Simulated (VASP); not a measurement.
# Mg2ZnO3 (P-3m1) in VASP: single point with PBEsol

Aim: the single point of Mg2ZnO3 with PBEsol.

All numbers are computed with VASP 6.6.1; they aren't measurements. Logs are shortened: lines on timing, memory, paths and dates and some standing lists are left out, and cuts for length are marked.

## 1. The cell of the first run

Symmetry: P-3m1, No. 164, trigonal system. The conventional cell has a = 3.033 Å, b = 3.033 Å, c = 7.403 Å, α = 90.00°, β = 90.00°, γ = 120.00°. Mg (site symmetry 3m) has 6 O at 2.12 to 2.14 Å within 2.8 Å. Within 2.9 Å of Zn (site symmetry -3m) lie 6 O at 2.17 Å. Within 2.8 Å of O (site symmetry 3m) lie 3 Mg at 2.12 Å and 3 Zn at 2.17 Å. O (site symmetry -3m) has 6 Mg at 2.14 Å within 2.8 Å.

## 2. Single point, PBEsol

Contents of INCAR:

```
PREC = Accurate ; ENCUT = 600
EDIFF = 1E-6 ; ISMEAR = 0
SIGMA = 0.01 ; LREAL = False
LASPH = True ; NELM = 120
ALGO = Normal ; ISIF = 2
LWAVE = False ; LCHARG = False
GGA = PS ; NBANDS = 26
GGA_COMPAT = False
```

Contents of KPOINTS:

```
Automatic mesh
0
Gamma
  12 12 4
```

Contents of POSCAR:

```
Mg2ZnO3
1.0
    3.0329990000      0.0000000000      0.0000000000
   -1.5164995000      2.6266541837      0.0000000000
    0.0000000000      0.0000000000      7.4033160000
Mg Zn O
2 1 3
Direct
    0.3333333333      0.6666666667      0.6658000000
    0.6666666667      0.3333333333      0.3342000000
    0.0000000000      0.0000000000      0.0000000000
    0.3333333333      0.6666666667      0.1726190000
    0.6666666667      0.3333333333      0.8273810000
    0.0000000000      0.0000000000      0.5000000000
```

Potentials or basis: VASP PAW PBE potentials, release 64 (Mg, Zn, O).

The run is started by

```
cat potpaw_PBE.64/Mg/POTCAR potpaw_PBE.64/Zn/POTCAR potpaw_PBE.64/O/POTCAR > POTCAR
mpirun -np 1 vasp_std > vasp.out
```

OUTCAR:

```text
PREC = Accurate
   ENCUT = 600
   EDIFF = 1E-6
   ISMEAR = 0
   LREAL = False
   LASPH = True
   NELM = 120
   ISIF = 2
   GGA = PS

 ion  position               nearest neighbor table
   1  0.333  0.667  0.666-   5 2.12   5 2.12   5 2.12   6 2.14   6 2.14   6 2.14   2 3.02   2 3.02
                             2 3.02   3 3.03   3 3.03   3 3.03
   2  0.667  0.333  0.334-   4 2.12   4 2.12   4 2.12   6 2.14   6 2.14   6 2.14   1 3.02   1 3.02
                             1 3.02   3 3.03   3 3.03   3 3.03
   3  0.000  0.000  0.000-   4 2.17   5 2.17   5 2.17   4 2.17   5 2.17   4 2.17   1 3.03   2 3.03
                             1 3.03   2 3.03   2 3.03   1 3.03
   4  0.333  0.667  0.173-   2 2.12   2 2.12   2 2.12   3 2.17   3 2.17   3 2.17
   5  0.667  0.333  0.827-   1 2.12   1 2.12   1 2.12   3 2.17   3 2.17   3 2.17
   6  0.000  0.000  0.500-   1 2.14   2 2.14   2 2.14   1 2.14   2 2.14   1 2.14

  LATTYP: Found a hexagonal cell.
 ALAT       =     3.0329990000
 C/A-ratio  =     2.4409226643

  Lattice vectors:

 A1 = (   3.0329990000,   0.0000000000,   0.0000000000)
 A2 = (  -1.5164995000,   2.6266541837,   0.0000000000)
 A3 = (   0.0000000000,   0.0000000000,   7.4033160000)

Analysis of symmetry for initial positions (statically):
=====================================================================
 Subroutine PRICEL returns:
 Original cell was already a primitive cell.

 Routine SETGRP: Setting up the symmetry group for a
 hexagonal supercell.

 Subroutine GETGRP returns: Found 12 space group operations
 (whereof 12 operations were pure point group operations)
 out of a pool of 24 trial point group operations.

The static configuration has the point symmetry D_3d.

Analysis of symmetry for dynamics (positions and initial velocities):
=====================================================================
 Subroutine PRICEL returns:
 Original cell was already a primitive cell.

 Routine SETGRP: Setting up the symmetry group for a
 hexagonal supercell.

 Subroutine GETGRP returns: Found 12 space group operations
 (whereof 12 operations were pure point group operations)
 out of a pool of 24 trial point group operations.

The dynamic configuration has the point symmetry D_3d.

 Subroutine INISYM returns: Found 12 space group operations
 (whereof 12 operations are pure point group operations),
 and found     1 'primitive' translations

----------------------------------------------------------------------------------------

                                     Primitive cell

  volume of cell :      58.9795

  direct lattice vectors                    reciprocal lattice vectors
     3.032999000  0.000000000  0.000000000     0.329706670  0.190356235  0.000000000
    -1.516499500  2.626654184  0.000000000     0.000000000  0.380712469  0.000000000
     0.000000000  0.000000000  7.403316000     0.000000000  0.000000000  0.135074607

  length of vectors
     3.032999000  3.032999000  7.403316000     0.380712469  0.380712469  0.135074607

  position of ions in fractional coordinates (direct lattice)
     0.333333333  0.666666667  0.665800000
     0.666666667  0.333333333  0.334200000
     0.000000000  0.000000000  0.000000000
     0.333333333  0.666666667  0.172619000
     0.666666667  0.333333333  0.827381000
     0.000000000  0.000000000  0.500000000

  ion indices of the primitive-cell ions
   primitive index   ion index
                 1           1
                 2           2
                 3           3
                 4           4
                 5           5
                 6           6

----------------------------------------------------------------------------------------

 KPOINTS: Automatic mesh

Automatic generation of k-mesh.
 Grid dimensions read from file:
 generate k-points for:   12   12    4

 Generating k-lattice:

  Cartesian coordinates                     Fractional coordinates (reciprocal lattice)
     0.027475556  0.015863020  0.000000000     0.083333333  0.000000000  0.000000000
     0.000000000  0.031726039  0.000000000     0.000000000  0.083333333  0.000000000
     0.000000000  0.000000000  0.033768652     0.000000000  0.000000000  0.250000000

  Length of vectors
     0.031726039  0.031726039  0.033768652

  Shift w.r.t. Gamma in fractional coordinates (k-lattice)
     0.000000000  0.000000000  0.000000000

 Subroutine IBZKPT returns following result:
 ===========================================

 Found     69 irreducible k-points:

 Following reciprocal coordinates:
            Coordinates               Weight
  0.000000  0.000000  0.000000      1.000000
  0.083333  0.000000  0.000000      6.000000
  0.166667  0.000000  0.000000      6.000000
  0.250000  0.000000  0.000000      6.000000
  0.333333 -0.000000  0.000000      6.000000
  0.416667  0.000000  0.000000      6.000000
[... 16 lines left out ...]
  0.166667  0.000000  0.250000      6.000000
  0.000000  0.166667  0.250000      6.000000
 [... further k-points ...]
   k-points           NKPTS =     69   k-points in BZ     NKDIM =     69   number of bands    NBANDS=     26
   number of dos      NEDOS =    301   number of ions     NIONS =      6
   total plane-waves  NPLWV =  34560
   dimension x,y,z NGX =    24 NGY =   24 NGZ =   60
   dimension x,y,z NGXF=    48 NGYF=   48 NGZF=  120
   ions per type =               2   1   3
   NGX,Y,Z   is equivalent  to a cutoff of  13.15, 13.15, 13.47 a.u.
   NGXF,Y,Z  is equivalent  to a cutoff of  26.31, 26.31, 26.95 a.u.
 SYSTEM =  unknown system
   PREC   = accura    normal or accurate (medium, high low for compatibility)
   ISTART =      0    job   : 0-new  1-cont  2-samecut
   ICHARG =      2    charge: 1-file 2-atom 10-const
   ISPIN  =      1    spin polarized calculation?
   LNONCOLLINEAR =      F non collinear calculations
   LSORBIT =      F    spin-orbit coupling
   LASPH  =      T    aspherical Exc in radial PAW
   ENCUT  =  600.0 eV  44.10 Ry    6.64 a.u.   6.06  6.06 14.79*2*pi/ulx,y,z
   NELM   =    120;   NELMIN=  2; NELMDL= -5     # of ELM steps
   EDIFF  = 0.1E-05   stopping-criterion for ELM
   LREAL  =      F    real-space projection
   EDIFFG = 0.1E-04   stopping-criterion for IOM
   NSW    =      0    number of steps for IOM
   IBRION =     -1    ionic relax: 0-MD 1-quasi-New 2-CG
   NFREE  =      0    steps in history (QN), initial steepest desc. (CG)
   ISIF   =      2    stress and relaxation
   ISYM   =      2    0-nonsym 1-usesym 2-fastsym
   POTIM  = 0.5000    time-step for ionic-motion
   TEBEG  =    0.0;   TEEND  =   0.0 temperature during run
   PSTRESS=    0.0 pullay stress
   NELECT =      34.0000    total number of electrons
   NUPDOWN=      -1.0000    fix difference up-down
   EMIN   =  10.00;   EMAX   =-10.00  energy-range for DOS
   EFERMI =   0.00;   METHOD = LEGACY
   ISMEAR =     0;   SIGMA  =   0.01  broadening in eV -4-tet -1-fermi 0-gaus
   EFERMI_NEDOS =   21; number of points for ismear=-14 and -15
   IALGO  =     38    algorithm
   IMIX   =      4    mixing-type and parameters
     AMIX     =   0.40;   BMIX     =  1.00
     AMIX_MAG =   1.60;   BMIX_MAG =  1.00
  volume/ion in A,a.u.               =       9.83        66.34
  Fermi-wavevector in a.u.,A,eV,Ry     =   1.362492  2.574737 25.257647  1.856385
  Thomas-Fermi vector in A             =   2.488977
   LORBIT       =      0    0 simple, 1 ext, 2 COOP (PROOUT), +10 PAW based schemes
   GGA     = PS    functional components
   LHFCALC =     F    Hartree Fock is set to
   AEXX    =    0.0000 exact exchange contribution
   IVDW    =     0    specifies the selected vdW correction
   LEPSILON=     F    determine dielectric tensor
   LRPA    =     F    only Hartree local field effects (RPA)
 non-spin polarized calculation
 Gauss-broadening in eV      SIGMA  =   0.01
  energy-cutoff  :      600.00
  volume of cell :       58.98
 maximum number of plane-waves:      2004
   NGX = 13   NGY = 13   NGZ = 29

 number of electron      34.0000025 magnetization

 Free energy of the ion-electron system (eV)
  ---------------------------------------------------
  ext. energy  EPLUGINS =         0.00000000
  ---------------------------------------------------
  free energy    TOTEN  =       -34.49299711 eV

  energy without entropy =      -34.49299711  energy(sigma->0) =      -34.49299711

 E-fermi :   2.7718     XC(G=0): -11.5544

 val. band max:        2.6641354660   @ k =   0.0000   0.0000   0.5000
 cond. band min:       5.4502439046   @ k =   0.0000   0.0000   0.0000
 fundamental gap:      2.7861084386
 Fermi energy:         2.7717761662

 k-point     1 :       0.0000    0.0000    0.0000
  band No.  band energies     occupation
      1     -14.8480      2.00000
      2     -14.0241      2.00000
      3     -13.7988      2.00000
      4      -2.8636      2.00000
      5      -2.0319      2.00000
      6      -2.0319      2.00000
[... 18 lines left out ...]
     25      18.0760      0.00000
     26      18.0760      0.00000

 k-point     2 :       0.0833    0.0000    0.0000
  band No.  band energies     occupation
      1     -14.7842      2.00000
      2     -13.9894      2.00000
      3     -13.7613      2.00000
      4      -2.7925      2.00000
      5      -2.1368      2.00000
      6      -2.0078      2.00000
[... 18 lines left out ...]
     25      17.2716      0.00000
     26      17.9517      0.00000

 k-point     3 :       0.1667    0.0000    0.0000
  band No.  band energies     occupation
      1     -14.6028      2.00000
      2     -13.8937      2.00000
      3     -13.6578      2.00000
      4      -2.6035      2.00000
      5      -2.3065      2.00000
      6      -1.9516      2.00000
[... 572 lines left out ...]
 k-point    23 :       0.1667    0.0000    0.2500
  band No.  band energies     occupation
      1     -14.5432      2.00000
      2     -14.0796      2.00000
      3     -13.5279      2.00000
      4      -2.7414      2.00000
      5      -2.2161      2.00000
      6      -1.9518      2.00000
[... 18 lines left out ...]
     25      16.9063      0.00000
     26      17.1545      0.00000

 k-point    24 :       0.0000    0.1667    0.2500
  band No.  band energies     occupation
      1     -14.5442      2.00000
      2     -14.0776      2.00000
      3     -13.5289      2.00000
      4      -2.7245      2.00000
      5      -2.2500      2.00000
      6      -1.9522      2.00000
[... 18 lines left out ...]
     25      16.8303      0.00000
     26      17.1893      0.00000

 [... further k-points ...]

------------------------ aborting loop because EDIFF is reached ----------------------------------------

  FORCE on cell =-STRESS in cart. coord.  units (eV):
  Direction    XX          YY          ZZ          XY          YZ          ZX
  --------------------------------------------------------------------------------------
  -------------------------------------------------------------------------------------
  Total       -2.2077854     -2.2077855     -2.2471963     -0.0000000      0.0000000     -0.0000000
  in kB      -59.9744117    -59.9744117    -61.0450060     -0.0000000      0.0000000     -0.0000000
  external PRESSURE =     -60.3312764 kB  Pullay stress =       0.0000000 kB

 VOLUME and BASIS-vectors are now :
 -----------------------------------------------------------------------------
  energy-cutoff  :      600.00
  volume of cell :       58.98
      direct lattice vectors                 reciprocal lattice vectors
     3.032999000  0.000000000  0.000000000     0.329706670  0.190356235  0.000000000
    -1.516499500  2.626654184  0.000000000     0.000000000  0.380712469  0.000000000
     0.000000000  0.000000000  7.403316000     0.000000000  0.000000000  0.135074607

 POSITION                                       TOTAL-FORCE (eV/Angst)
 -----------------------------------------------------------------------------------
     -0.00000      1.75110      4.92913         0.000000     -0.000000      0.012983
      1.51650      0.87555      2.47419         0.000000      0.000000     -0.012983
      0.00000      0.00000      0.00000         0.000000      0.000000      0.000000
     -0.00000      1.75110      1.27795         0.000000      0.000000     -0.102105
      1.51650      0.87555      6.12536        -0.000000     -0.000000      0.102105
      0.00000      0.00000      3.70166         0.000000      0.000000      0.000000
 -----------------------------------------------------------------------------------
    total drift:                               -0.000000      0.000000      0.000000

  FREE ENERGIE OF THE ION-ELECTRON SYSTEM (eV)
  ---------------------------------------------------
  free  energy   TOTEN  =       -34.4929971141 eV

  energy  without entropy=      -34.4929971141  energy(sigma->0) =      -34.49299711
```

Run time: 85 s. Hardware: 1 thread of Intel Xeon Platinum 8259CL at 2.50GHz (Skylake/Cascade Lake), shared host; peak memory 0.26 GiB.

What came out:

| Property | Result |
| --- | --- |
| Free energy | -34.4930 eV |
| Pressure | -6.0 GPa |
| Largest force | 0.102 eV/Å |
| Band gap on the k mesh | 2.79 eV (least direct gap 2.87 eV) |

Forces in eV/Å, atoms in the order of the input:
```
Mg   0.000  0.000  0.013
Mg   0.000  0.000 -0.013
Zn   0.000  0.000  0.000
O    0.000  0.000 -0.102
O    0.000  0.000  0.102
O    0.000  0.000  0.000
```

Stress tensor (GPa, compression positive):
```
-6.00  0.00  0.00
 0.00 -6.00  0.00
 0.00  0.00 -6.10
```

Caveat: the cell stands under tension; the PAW data sets were made with another functional, which shifts forces and pressure a little.
